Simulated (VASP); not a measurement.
# Ir (Fm-3m) in VASP: single point with PBE

Aim: the single point of Ir with PBE.

Program: VASP 6.6.1. These are calculated values, not measurements. Logs are shortened: lines on timing, memory, paths and dates and some standing lists are left out, and cuts for length are marked.

**1. The cell of the first run**

The structure is cubic, space group Fm-3m (No. 225). Conventional cell: a = 3.870 Å, b = 3.870 Å, c = 3.870 Å, α = 90.00°, β = 90.00°, γ = 90.00°. Within 3.6 Å of Ir (site symmetry m-3m) lie 12 Ir at 2.74 Å.

**2. Single point, PBE**

Input file INCAR:

```
SYSTEM = Ir
  ALGO = Normal
  EDIFF = 1E-6
  ENCUT = 500
  GGA = PE
  GGA_COMPAT = .False.
  ISIF = 2
  ISMEAR = 0
  LASPH = .True.
  LCHARG = .False.
  LREAL = .False.
  LWAVE = .False.
  NBANDS = 10
  NELM = 120
  PREC = Accurate
  SIGMA = 0.1
```

Input file KPOINTS:

```
k-points
0
Gamma
  18 18 18
  0 0 0
```

Input file POSCAR:

```
Ir
1.0
    0.0000000000      1.9351387633      1.9351387633
    1.9351387633      0.0000000000      1.9351387633
    1.9351387633      1.9351387633      0.0000000000
Ir
1
Direct
    0.0000000000      0.0000000000      0.0000000000
```

Potentials or basis: VASP PAW PBE potentials, release 64 (Ir).

Launch:

```bash
cat potpaw_PBE.64/Ir/POTCAR > POTCAR
mpirun -np 1 vasp_std > vasp.out
```

OUTCAR:

```text
SYSTEM = Ir
   EDIFF = 1E-6
   ENCUT = 500
   GGA = PE
   ISIF = 2
   ISMEAR = 0
   LASPH = .True.
   LREAL = .False.
   NELM = 120
   PREC = Accurate

 ion  position               nearest neighbor table
   1  0.000  0.000  0.000-

  LATTYP: Found a face centered cubic cell.
 ALAT       =     3.8702775266

  Lattice vectors:

 A1 = (   0.0000000000,   1.9351387633,   1.9351387633)
 A2 = (   1.9351387633,   0.0000000000,   1.9351387633)
 A3 = (   1.9351387633,   1.9351387633,   0.0000000000)

Analysis of symmetry for initial positions (statically):
=====================================================================
 Subroutine PRICEL returns:
 Original cell was already a primitive cell.

 Routine SETGRP: Setting up the symmetry group for a
 face centered cubic supercell.

 Subroutine GETGRP returns: Found 48 space group operations
 (whereof 48 operations were pure point group operations)
 out of a pool of 48 trial point group operations.

The static configuration has the point symmetry O_h .

Analysis of symmetry for dynamics (positions and initial velocities):
=====================================================================
 Subroutine PRICEL returns:
 Original cell was already a primitive cell.

 Routine SETGRP: Setting up the symmetry group for a
 face centered cubic supercell.

 Subroutine GETGRP returns: Found 48 space group operations
 (whereof 48 operations were pure point group operations)
 out of a pool of 48 trial point group operations.

The dynamic configuration has the point symmetry O_h .

 Subroutine INISYM returns: Found 48 space group operations
 (whereof 48 operations are pure point group operations),
 and found     1 'primitive' translations

----------------------------------------------------------------------------------------

                                     Primitive cell

  volume of cell :      14.4933

  direct lattice vectors                    reciprocal lattice vectors
     0.000000000  1.935138763  1.935138763    -0.258379404  0.258379404  0.258379404
     1.935138763  0.000000000  1.935138763     0.258379404 -0.258379404  0.258379404
     1.935138763  1.935138763  0.000000000     0.258379404  0.258379404 -0.258379404

  length of vectors
     2.736699484  2.736699484  2.736699484     0.447526255  0.447526255  0.447526255

  position of ions in fractional coordinates (direct lattice)
     0.000000000  0.000000000  0.000000000

  ion indices of the primitive-cell ions
   primitive index   ion index
                 1           1

----------------------------------------------------------------------------------------

 KPOINTS: k-points

Automatic generation of k-mesh.
 Grid dimensions read from file:
 generate k-points for:   18   18   18

 Generating k-lattice:

  Cartesian coordinates                     Fractional coordinates (reciprocal lattice)
    -0.014354411  0.014354411  0.014354411     0.055555556  0.000000000  0.000000000
     0.014354411 -0.014354411  0.014354411     0.000000000  0.055555556  0.000000000
     0.014354411  0.014354411 -0.014354411     0.000000000  0.000000000  0.055555556

  Length of vectors
     0.024862570  0.024862570  0.024862570

  Shift w.r.t. Gamma in fractional coordinates (k-lattice)
     0.000000000  0.000000000  0.000000000

 Subroutine IBZKPT returns following result:
 ===========================================

 Found    195 irreducible k-points:

 Following reciprocal coordinates:
            Coordinates               Weight
  0.000000  0.000000  0.000000      1.000000
  0.055556  0.000000  0.000000      8.000000
  0.111111  0.000000  0.000000      8.000000
  0.166667  0.000000  0.000000      8.000000
  0.222222  0.000000  0.000000      8.000000
  0.277778  0.000000  0.000000      8.000000
[... 16 lines left out ...]
 -0.277778  0.055556  0.000000     24.000000
 -0.222222  0.055556  0.000000     24.000000
 [... further k-points ...]
   k-points           NKPTS =    195   k-points in BZ     NKDIM =    195   number of bands    NBANDS=     10
   number of dos      NEDOS =    301   number of ions     NIONS =      1
   total plane-waves  NPLWV =   8000
   dimension x,y,z NGX =    20 NGY =   20 NGZ =   20
   dimension x,y,z NGXF=    40 NGYF=   40 NGZF=   40
   ions per type =               1
   NGX,Y,Z   is equivalent  to a cutoff of  12.15, 12.15, 12.15 a.u.
   NGXF,Y,Z  is equivalent  to a cutoff of  24.30, 24.30, 24.30 a.u.
 SYSTEM =  Ir
   PREC   = accura    normal or accurate (medium, high low for compatibility)
   ISTART =      0    job   : 0-new  1-cont  2-samecut
   ICHARG =      2    charge: 1-file 2-atom 10-const
   ISPIN  =      1    spin polarized calculation?
   LNONCOLLINEAR =      F non collinear calculations
   LSORBIT =      F    spin-orbit coupling
   LASPH  =      T    aspherical Exc in radial PAW
   ENCUT  =  500.0 eV  36.75 Ry    6.06 a.u.   4.99  4.99  4.99*2*pi/ulx,y,z
   NELM   =    120;   NELMIN=  2; NELMDL= -5     # of ELM steps
   EDIFF  = 0.1E-05   stopping-criterion for ELM
   LREAL  =      F    real-space projection
   EDIFFG = 0.1E-04   stopping-criterion for IOM
   NSW    =      0    number of steps for IOM
   IBRION =     -1    ionic relax: 0-MD 1-quasi-New 2-CG
   NFREE  =      0    steps in history (QN), initial steepest desc. (CG)
   ISIF   =      2    stress and relaxation
   ISYM   =      2    0-nonsym 1-usesym 2-fastsym
   POTIM  = 0.5000    time-step for ionic-motion
   TEBEG  =    0.0;   TEEND  =   0.0 temperature during run
   PSTRESS=    0.0 pullay stress
   NELECT =       9.0000    total number of electrons
   NUPDOWN=      -1.0000    fix difference up-down
   EMIN   =  10.00;   EMAX   =-10.00  energy-range for DOS
   EFERMI =   0.00;   METHOD = LEGACY
   ISMEAR =     0;   SIGMA  =   0.10  broadening in eV -4-tet -1-fermi 0-gaus
   EFERMI_NEDOS =   21; number of points for ismear=-14 and -15
   IALGO  =     38    algorithm
   IMIX   =      4    mixing-type and parameters
     AMIX     =   0.40;   BMIX     =  1.00
     AMIX_MAG =   1.60;   BMIX_MAG =  1.00
  volume/ion in A,a.u.               =      14.49        97.81
  Fermi-wavevector in a.u.,A,eV,Ry     =   1.396691  2.639363 26.541494  1.950745
  Thomas-Fermi vector in A             =   2.520020
   LORBIT       =      0    0 simple, 1 ext, 2 COOP (PROOUT), +10 PAW based schemes
   GGA     = PE    functional components
   LHFCALC =     F    Hartree Fock is set to
   AEXX    =    0.0000 exact exchange contribution
   IVDW    =     0    specifies the selected vdW correction
   LEPSILON=     F    determine dielectric tensor
   LRPA    =     F    only Hartree local field effects (RPA)
 non-spin polarized calculation
 Gauss-broadening in eV      SIGMA  =   0.10
  energy-cutoff  :      500.00
  volume of cell :       14.49
 maximum number of plane-waves:       380
   NGX =  9   NGY =  9   NGZ =  9

 number of electron       9.0000000 magnetization

 Free energy of the ion-electron system (eV)
  ---------------------------------------------------
  ext. energy  EPLUGINS =         0.00000000
  ---------------------------------------------------
  free energy    TOTEN  =        -8.85360864 eV

  energy without entropy =       -8.84824988  energy(sigma->0) =       -8.85092926

 E-fermi :  10.0221     XC(G=0): -13.8445

 val. band max:       10.0193693703   @ k =   0.5000   0.2222   0.1111
 cond. band min:      10.0265711414   @ k =   0.3333   0.1111   0.0556
 fundamental gap:      0.0072017711
 Fermi energy:        10.0221247174

 k-point     1 :       0.0000    0.0000    0.0000
  band No.  band energies     occupation
      1      -0.8693      2.00000
      2       6.2467      2.00000
      3       6.2467      2.00000
      4       6.2467      2.00000
      5       8.8337      2.00000
      6       8.8337      2.00000
      7      24.3622      0.00000
      8      29.8050      0.00000
      9      29.8050      0.00000
     10      29.8050      0.00000

 k-point     2 :       0.0556    0.0000    0.0000
  band No.  band energies     occupation
      1      -0.7352      2.00000
      2       6.1758      2.00000
      3       6.3047      2.00000
      4       6.3047      2.00000
      5       8.7966      2.00000
      6       8.7966      2.00000
      7      24.5918      0.00000
      8      29.0669      0.00000
      9      30.0230      0.00000
     10      30.0230      0.00000

 k-point     3 :       0.1111    0.0000    0.0000
  band No.  band energies     occupation
      1      -0.3462      2.00000
      2       5.9936      2.00000
      3       6.4567      2.00000
      4       6.4567      2.00000
      5       8.7160      2.00000
      6       8.7160      2.00000
      7      25.2220      0.00000
      8      27.6165      0.00000
      9      30.6566      0.00000
     10      30.6566      0.00000

 k-point     4 :       0.1667    0.0000    0.0000
  band No.  band energies     occupation
      1       0.2516      2.00000
      2       5.7861      2.00000
      3       6.6273      2.00000
      4       6.6273      2.00000
      5       8.6865      2.00000
      6       8.6865      2.00000
      7      25.8979      0.00000
      8      26.2167      0.00000
      9      31.6434      0.00000
     10      31.6434      0.00000

 k-point     5 :       0.2222    0.0000    0.0000
  band No.  band energies     occupation
      1       0.9584      2.00000
      2       5.6934      2.00000
      3       6.6986      2.00000
      4       6.6986      2.00000
      5       8.8434      2.00000
      6       8.8434      2.00000
      7      24.4665      0.00000
      8      26.6637      0.00000
      9      32.8518      0.00000
     10      32.8518      0.00000

 k-point     6 :       0.2778    0.0000    0.0000
  band No.  band energies     occupation
      1       1.5971      2.00000
      2       5.9118      2.00000
      3       6.6203      2.00000
      4       6.6203      2.00000
      5       9.2368      2.00000
      6       9.2368      2.00000
      7      22.8488      0.00000
      8      26.3568      0.00000
      9      33.5636      0.00000
     10      33.5655      0.00000
[... 183 lines left out ...]
 k-point    21 :      -0.3889    0.0556    0.0000
  band No.  band energies     occupation
      1       2.2564      2.00000
      2       6.1794      2.00000
      3       6.3296      2.00000
      4       7.7626      2.00000
      5      10.2151      0.00634
      6      11.0392      0.00000
      7      18.6679      0.00000
      8      24.5740      0.00000
      9      29.5797      0.00000
     10      30.9156      0.00000

 k-point    22 :      -0.3333    0.0556    0.0000
  band No.  band energies     occupation
      1       2.1741      2.00000
      2       6.3387      2.00000
      3       6.4742      2.00000
      4       6.7361      2.00000
      5       9.6287      2.00000
      6      10.4947      0.00000
      7      20.5096      0.00000
      8      25.2837      0.00000
      9      30.4353      0.00000
     10      32.4910      0.00000

 k-point    23 :      -0.2778    0.0556    0.0000
  band No.  band energies     occupation
      1       1.8783      2.00000
      2       5.9283      2.00000
      3       6.5462      2.00000
      4       6.6498      2.00000
      5       9.0293      2.00000
      6       9.9074      1.89514
      7      22.3647      0.00000
      8      26.2126      0.00000
      9      31.4437      0.00000
     10      33.5874      0.00000

 k-point    24 :      -0.2222    0.0556    0.0000
  band No.  band energies     occupation
      1       1.3033      2.00000
      2       5.6018      2.00000
      3       6.6882      2.00000
      4       6.7773      2.00000
      5       8.5624      2.00000
      6       9.3871      2.00000
      7      24.0474      0.00000
      8      26.8215      0.00000
      9      31.7811      0.00000
     10      33.0190      0.00000

 [... further k-points ...]

------------------------ aborting loop because EDIFF is reached ----------------------------------------

  FORCE on cell =-STRESS in cart. coord.  units (eV):
  Direction    XX          YY          ZZ          XY          YZ          ZX
  --------------------------------------------------------------------------------------
  -------------------------------------------------------------------------------------
  Total        0.0500908      0.0500908      0.0500908     -0.0000000      0.0000000      0.0000000
  in kB        5.5373559      5.5373559      5.5373559     -0.0000000      0.0000000      0.0000000
  external PRESSURE =       5.5373559 kB  Pullay stress =       0.0000000 kB

 VOLUME and BASIS-vectors are now :
 -----------------------------------------------------------------------------
  energy-cutoff  :      500.00
  volume of cell :       14.49
      direct lattice vectors                 reciprocal lattice vectors
     0.000000000  1.935138763  1.935138763    -0.258379404  0.258379404  0.258379404
     1.935138763  0.000000000  1.935138763     0.258379404 -0.258379404  0.258379404
     1.935138763  1.935138763  0.000000000     0.258379404  0.258379404 -0.258379404

 POSITION                                       TOTAL-FORCE (eV/Angst)
 -----------------------------------------------------------------------------------
      0.00000      0.00000      0.00000         0.000000      0.000000      0.000000
 -----------------------------------------------------------------------------------
    total drift:                                0.000000      0.000000     -0.000000

  FREE ENERGIE OF THE ION-ELECTRON SYSTEM (eV)
  ---------------------------------------------------
  free  energy   TOTEN  =        -8.8536086358 eV

  energy  without entropy=       -8.8482498753  energy(sigma->0) =       -8.85092926
```

Run time: 22 s. Hardware: 1 thread of Intel Xeon 8481C, shared host; peak memory 0.15 GiB.

What came out:

| Property | Result |
| --- | --- |
| Free energy | -8.8536 eV |
| Pressure | 0.6 GPa |
| Band gap on the k mesh | zero (an odd number of electrons rules out a gap without spin polarisation) |

Levels at points of the mesh, in eV from the Fermi level:
```csv
k point,band 2,band 3,band 4,band 5,band 6,band 7
"(0.00, 0.00, 0.00)",-3.78,-3.78,-3.78,-1.19,-1.19,14.34
"(0.50, 0.00, 0.00)",-3.87,-3.87,-0.73,0.82,0.82,6.99
"(0.50, 0.50, 0.00)",-7.11,0.79,1.38,1.38,1.67,10.15
```

Caveat: spin-orbit coupling is left out, which moves the levels of the heavy elements.
